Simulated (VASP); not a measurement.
# Ti8Ru8Au in VASP: single point with PBE

Aim: the single point of Ti8Ru8Au with PBE.

Everything below comes from runs of VASP 6.6.1. Logs are shortened: lines on timing, memory, paths and dates and some standing lists are left out, and cuts for length are marked.

**1. The cell of the first run**

The cell holds a slab with vacuum, 17 atoms: a = 6.140 Å, b = 6.140 Å, c = 16.605 Å, α = 90.00°, β = 90.00°, γ = 90.00°.

**2. Single point, PBE**

INCAR reads:

```
  ALGO = Normal
  EDIFF = 1E-6
  ENCUT = 520
  GGA = PE
  ISIF = 2
  ISMEAR = -1
  LASPH = T
  LCHARG = F
  LREAL = Auto
  LWAVE = F
  NBANDS = 124
  NELM = 80
  PREC = Accurate
  SIGMA = 0.1
```

KPOINTS reads:

```
k-points
0
Gamma
  3 3 1
```

POSCAR reads:

```
Ti8Ru8Au
1.0
    6.1400000000      0.0000000000      0.0000000000
    0.0000000000      6.1400000000      0.0000000000
    0.0000000000      0.0000000000     16.6050000000
Ti Ru Au
8 8 1
Direct
    0.2493136631      0.2492687219      0.1342621887
    0.2535492333      0.2535333635      0.3222268802
    0.2492852334      0.7502092660      0.1342640396
    0.2538631595      0.7449911812      0.3222933832
    0.7502593274      0.2492365488      0.1342639349
    0.7450068550      0.2537628643      0.3222657734
    0.7502083298      0.7501645404      0.1342672785
    0.7452383210      0.7451371915      0.3223271011
    0.0000000000      0.0000000000      0.0602228000
   -0.0003777771     -0.0004309512      0.2414232698
    0.0000000000      0.5000000000      0.0602228000
   -0.0003759334      0.4996357110      0.2396140157
    0.5000000000      0.0000000000      0.0602228000
    0.4996678583     -0.0004295947      0.2396138664
    0.5000000000      0.5000000000      0.0602228000
    0.4996996599      0.4996546529      0.2356752631
    0.4985085003      0.4982001142      0.4337142151
```

Potentials or basis: VASP PAW PBE potentials, release 64 (Ti_sv, Ru_pv, Au).

On the command line:

```sh
$ cat potpaw_PBE.64/Ti_sv/POTCAR potpaw_PBE.64/Ru_pv/POTCAR potpaw_PBE.64/Au/POTCAR > POTCAR
$ mpirun -np 1 vasp_std > vasp.out
```

OUTCAR:

```text
EDIFF = 1E-6
   ENCUT = 520
   GGA = PE
   ISIF = 2
   ISMEAR = -1
   LASPH = T
   LREAL = Auto
   NELM = 80
   PREC = Accurate

 ion  position               nearest neighbor table
   1  0.249  0.249  0.134-   9 2.49  13 2.49  11 2.49  15 2.50  16 2.75  14 2.79  12 2.79  10 2.80

   2  0.254  0.254  0.322-  12 2.57  14 2.57  16 2.58  10 2.58  17 2.82
   3  0.249  0.750  0.134-   9 2.49  11 2.49  13 2.50  15 2.50  16 2.75  14 2.79  12 2.79  10 2.80

   4  0.254  0.745  0.322-  12 2.57  14 2.57  16 2.57  10 2.59  17 2.82
   5  0.750  0.249  0.134-   9 2.49  13 2.49  11 2.50  15 2.50  16 2.75  12 2.79  14 2.79  10 2.80

   6  0.745  0.254  0.322-  14 2.57  12 2.57  16 2.57  10 2.58  17 2.82
   7  0.750  0.750  0.134-   9 2.49  11 2.49  13 2.49  15 2.50  16 2.75  12 2.79  14 2.79  10 2.80

   8  0.745  0.745  0.322-  12 2.57  14 2.57  16 2.57  10 2.59  17 2.83
   9  0.000  0.000  0.060-   1 2.49   5 2.49   3 2.49   7 2.49  10 3.01  11 3.07  13 3.07  11 3.07
                            13 3.07
  10  1.000  1.000  0.241-   2 2.58   6 2.58   4 2.59   8 2.59   7 2.80   3 2.80   5 2.80   1 2.80
                             9 3.01  12 3.07  14 3.07  14 3.07  12 3.07
  11  0.000  0.500  0.060-   3 2.49   7 2.49   1 2.49   5 2.50  12 2.98   9 3.07  15 3.07   9 3.07
                            15 3.07
  12  1.000  0.500  0.240-   4 2.57   2 2.57   8 2.57   6 2.57   5 2.79   7 2.79   1 2.79   3 2.79
                            11 2.98  10 3.07  16 3.07  10 3.07  16 3.07
  13  0.500  0.000  0.060-   5 2.49   1 2.49   7 2.49   3 2.50  14 2.98   9 3.07  15 3.07  15 3.07
                             9 3.07
  14  0.500  1.000  0.240-   6 2.57   2 2.57   8 2.57   4 2.57   3 2.79   7 2.79   1 2.79   5 2.79
                            13 2.98  10 3.07  16 3.07  10 3.07  16 3.07
  15  0.500  0.500  0.060-   7 2.50   3 2.50   5 2.50   1 2.50  16 2.91  13 3.07  11 3.07  13 3.07
                            11 3.07
  16  0.500  0.500  0.236-   8 2.57   6 2.57   4 2.57   2 2.58   1 2.75   3 2.75   5 2.75   7 2.75
                            15 2.91  14 3.07  12 3.07  12 3.07  14 3.07  17 3.29
  17  0.499  0.498  0.434-   2 2.82   6 2.82   4 2.82   8 2.83  16 3.29

  LATTYP: Found a simple tetragonal cell.
 ALAT       =     6.1400000000
 C/A-ratio  =     2.7043973941

  Lattice vectors:

 A1 = (   6.1400000000,   0.0000000000,   0.0000000000)
 A2 = (   0.0000000000,   6.1400000000,   0.0000000000)
 A3 = (   0.0000000000,   0.0000000000,  16.6050000000)

Analysis of symmetry for initial positions (statically):
=====================================================================
 Subroutine PRICEL returns:
 Original cell was already a primitive cell.

 Routine SETGRP: Setting up the symmetry group for a
 simple tetragonal supercell.

 Subroutine GETGRP returns: Found  1 space group operations
 (whereof  1 operations were pure point group operations)
 out of a pool of 16 trial point group operations.

The static configuration has the point symmetry C_1 .

Analysis of symmetry for dynamics (positions and initial velocities):
=====================================================================
 Subroutine PRICEL returns:
 Original cell was already a primitive cell.

 Routine SETGRP: Setting up the symmetry group for a
 simple tetragonal supercell.

 Subroutine GETGRP returns: Found  1 space group operations
 (whereof  1 operations were pure point group operations)
 out of a pool of 16 trial point group operations.

The dynamic configuration has the point symmetry C_1 .

 Subroutine INISYM returns: Found  1 space group operations
 (whereof  1 operations are pure point group operations),
 and found     1 'primitive' translations

----------------------------------------------------------------------------------------

                                     Primitive cell

  volume of cell :     626.0019

  direct lattice vectors                    reciprocal lattice vectors
     6.140000000  0.000000000  0.000000000     0.162866450  0.000000000  0.000000000
     0.000000000  6.140000000  0.000000000     0.000000000  0.162866450  0.000000000
     0.000000000  0.000000000 16.605000000     0.000000000  0.000000000  0.060222824

  length of vectors
     6.140000000  6.140000000 16.605000000     0.162866450  0.162866450  0.060222824

  position of ions in fractional coordinates (direct lattice)
     0.249313663  0.249268722  0.134262189
     0.253549233  0.253533363  0.322226880
     0.249285233  0.750209266  0.134264040
     0.253863159  0.744991181  0.322293383
     0.750259327  0.249236549  0.134263935
     0.745006855  0.253762864  0.322265773
[... 9 lines left out ...]
     0.499699660  0.499654653  0.235675263
     0.498508500  0.498200114  0.433714215

  ion indices of the primitive-cell ions
   primitive index   ion index
                 1           1
                 2           2
                 3           3
                 4           4
                 5           5
                 6           6
[... 9 lines left out ...]
                16          16
                17          17

----------------------------------------------------------------------------------------

 KPOINTS: k-points

Automatic generation of k-mesh.
 Grid dimensions read from file:
 generate k-points for:    3    3    1

 Generating k-lattice:

  Cartesian coordinates                     Fractional coordinates (reciprocal lattice)
     0.054288817  0.000000000  0.000000000     0.333333333  0.000000000  0.000000000
     0.000000000  0.054288817  0.000000000     0.000000000  0.333333333  0.000000000
     0.000000000  0.000000000  0.060222824     0.000000000  0.000000000  1.000000000

  Length of vectors
     0.054288817  0.054288817  0.060222824

  Shift w.r.t. Gamma in fractional coordinates (k-lattice)
     0.000000000  0.000000000  0.000000000

 Subroutine IBZKPT returns following result:
 ===========================================

 Found      5 irreducible k-points:

 Following reciprocal coordinates:
            Coordinates               Weight
  0.000000  0.000000  0.000000      1.000000
  0.333333  0.000000  0.000000      2.000000
  0.000000  0.333333  0.000000      2.000000
  0.333333  0.333333  0.000000      2.000000
 -0.333333  0.333333  0.000000      2.000000
   k-points           NKPTS =      5   k-points in BZ     NKDIM =      5   number of bands    NBANDS=    124
   number of dos      NEDOS =    301   number of ions     NIONS =     17
   total plane-waves  NPLWV = 290304
   dimension x,y,z NGX =    48 NGY =   48 NGZ =  126
   dimension x,y,z NGXF=    96 NGYF=   96 NGZF=  252
   ions per type =               8   8   1
   NGX,Y,Z   is equivalent  to a cutoff of  13.00, 13.00, 12.61 a.u.
   NGXF,Y,Z  is equivalent  to a cutoff of  25.99, 25.99, 25.23 a.u.
 SYSTEM =  unknown system
   PREC   = accura    normal or accurate (medium, high low for compatibility)
   ISTART =      0    job   : 0-new  1-cont  2-samecut
   ICHARG =      2    charge: 1-file 2-atom 10-const
   ISPIN  =      1    spin polarized calculation?
   LNONCOLLINEAR =      F non collinear calculations
   LSORBIT =      F    spin-orbit coupling
   LASPH  =      T    aspherical Exc in radial PAW
   ENCUT  =  520.0 eV  38.22 Ry    6.18 a.u.  11.42 11.42 30.87*2*pi/ulx,y,z
   NELM   =     80;   NELMIN=  2; NELMDL= -5     # of ELM steps
   EDIFF  = 0.1E-05   stopping-criterion for ELM
   LREAL  =      T    real-space projection
   EDIFFG = 0.1E-04   stopping-criterion for IOM
   NSW    =      0    number of steps for IOM
   IBRION =     -1    ionic relax: 0-MD 1-quasi-New 2-CG
   NFREE  =      0    steps in history (QN), initial steepest desc. (CG)
   ISIF   =      2    stress and relaxation
   ISYM   =      2    0-nonsym 1-usesym 2-fastsym
   POTIM  = 0.5000    time-step for ionic-motion
   TEBEG  =    0.0;   TEEND  =   0.0 temperature during run
   PSTRESS=    0.0 pullay stress
   NELECT =     219.0000    total number of electrons
   NUPDOWN=      -1.0000    fix difference up-down
   EMIN   =  10.00;   EMAX   =-10.00  energy-range for DOS
   EFERMI =   0.00;   METHOD = LEGACY
   ISMEAR =    -1;   SIGMA  =   0.10  broadening in eV -4-tet -1-fermi 0-gaus
   EFERMI_NEDOS =   21; number of points for ismear=-14 and -15
   IALGO  =     38    algorithm
   IMIX   =      4    mixing-type and parameters
     AMIX     =   0.40;   BMIX     =  1.00
     AMIX_MAG =   1.60;   BMIX_MAG =  1.00
  volume/ion in A,a.u.               =      36.82       248.50
  Fermi-wavevector in a.u.,A,eV,Ry     =   1.153536  2.179866 18.104515  1.330644
  Thomas-Fermi vector in A             =   2.290179
   LORBIT       =      0    0 simple, 1 ext, 2 COOP (PROOUT), +10 PAW based schemes
   GGA     = PE    functional components
   LHFCALC =     F    Hartree Fock is set to
   AEXX    =    0.0000 exact exchange contribution
   IVDW    =     0    specifies the selected vdW correction
   LEPSILON=     F    determine dielectric tensor
   LRPA    =     F    only Hartree local field effects (RPA)
 non-spin polarized calculation
  energy-cutoff  :      520.00
  volume of cell :      626.00
 maximum number of plane-waves:     16889
 NGX is ok and might be reduce to    48

 number of electron     219.0000031 magnetization

 Free energy of the ion-electron system (eV)
  ---------------------------------------------------
  ext. energy  EPLUGINS =         0.00000000
  ---------------------------------------------------
  free energy    TOTEN  =      -139.98026260 eV

  energy without entropy =     -139.66318174  energy(sigma->0) =     -139.82172217

 E-fermi :   2.0414     XC(G=0):  -6.4784

 val. band max:        2.0390430928   @ k =   0.0000   0.0000   0.0000
 cond. band min:       2.1072994138   @ k =  -0.3333   0.3333   0.0000
 fundamental gap:      0.0682563210
 Fermi energy:         2.0414184106

 k-point     1 :       0.0000    0.0000    0.0000
  band No.  band energies     occupation
      1     -55.3863      2.00000
      2     -55.3658      2.00000
      3     -55.3654      2.00000
      4     -55.3426      2.00000
      5     -54.8230      2.00000
      6     -54.8033      2.00000
[... 609 lines left out ...]
    120       2.9702      0.00019
    121       3.0625      0.00007
 [bands above 121 left out]

------------------------ aborting loop because EDIFF is reached ----------------------------------------

  FORCE on cell =-STRESS in cart. coord.  units (eV):
  Direction    XX          YY          ZZ          XY          YZ          ZX
  --------------------------------------------------------------------------------------
  -------------------------------------------------------------------------------------
  Total       -5.9209801     -5.9238915     -0.1119768     -0.0019974      0.0745182      0.0613121
  in kB      -15.1540447    -15.1614960     -0.2865912     -0.0051122      0.1907204      0.1569210
  external PRESSURE =     -10.2007106 kB  Pullay stress =       0.0000000 kB

 VOLUME and BASIS-vectors are now :
 -----------------------------------------------------------------------------
  energy-cutoff  :      520.00
  volume of cell :      626.00
      direct lattice vectors                 reciprocal lattice vectors
     6.140000000  0.000000000  0.000000000     0.162866450  0.000000000  0.000000000
     0.000000000  6.140000000  0.000000000     0.000000000  0.162866450  0.000000000
     0.000000000  0.000000000 16.605000000     0.000000000  0.000000000  0.060222824

 POSITION                                       TOTAL-FORCE (eV/Angst)
 -----------------------------------------------------------------------------------
      1.53079      1.53051      2.22942        -0.003354     -0.003115      0.038032
      1.55679      1.55669      5.35058         0.009858      0.008486      0.003491
      1.53061      4.60628      2.22945         0.001938      0.004811      0.035831
      1.55872      4.57425      5.35168         0.000488     -0.004270      0.001651
      4.60659      1.53031      2.22945         0.003531      0.003322      0.036336
      4.57434      1.55810      5.35122        -0.004648     -0.001176      0.002346
[... 9 lines left out ...]
      3.06816      3.06788      3.91339        -0.000021      0.000822     -0.023728
      3.06084      3.05895      7.20182         0.007591      0.008682      0.009258
 -----------------------------------------------------------------------------------
    total drift:                               -0.002658     -0.002613      0.042940

  FREE ENERGIE OF THE ION-ELECTRON SYSTEM (eV)
  ---------------------------------------------------
  free  energy   TOTEN  =      -139.9802626021 eV

  energy  without entropy=     -139.6631817415  energy(sigma->0) =     -139.82172217
```

It took 24 min on 1 thread of Intel Xeon (Emerald Rapids), shared host; peak memory 0.75 GiB.

Results:

| Item | Value |
| --- | --- |
| Free energy | -139.9803 eV |
| Largest force | 0.168 eV/Å |
| Band gap on the k mesh | zero (an odd number of electrons rules out a gap without spin polarisation) |

Forces on the atoms (eV/Å):
```
Ti  -0.003 -0.003  0.038
Ti   0.010  0.008  0.003
Ti   0.002  0.005  0.036
Ti   0.000 -0.004  0.002
Ti   0.004  0.003  0.036
Ti  -0.005 -0.001  0.002
Ti   0.004  0.005  0.031
Ti  -0.002 -0.001  0.001
Ru  -0.004 -0.005  0.052
Ru  -0.001 -0.002 -0.014
Ru  -0.004 -0.004  0.014
Ru   0.000  0.000 -0.017
Ru  -0.004 -0.005  0.014
Ru   0.000  0.000 -0.017
Ru  -0.004 -0.005 -0.168
Ru   0.000  0.001 -0.024
Au   0.008  0.009  0.009
```

Levels at points of the mesh, in eV from the Fermi level:
| k point | band 105 | band 106 | band 107 | band 108 | band 109 | band 110 | band 111 | band 112 | band 113 | band 114 |
| --- | --- | --- | --- | --- | --- | --- | --- | --- | --- | --- |
| (0.00, 0.00, 0.00) | -0.60 | -0.48 | -0.08 | 0.00 | 0.12 | 0.12 | 0.34 | 0.44 | 0.54 | 0.59 |

Caveat: there is no dipole correction, which matters where the two faces differ; spin-orbit coupling is left out, which moves the levels of the heavy elements.

The gap in the log of VASP goes by the Fermi energy; the results here count the filled bands.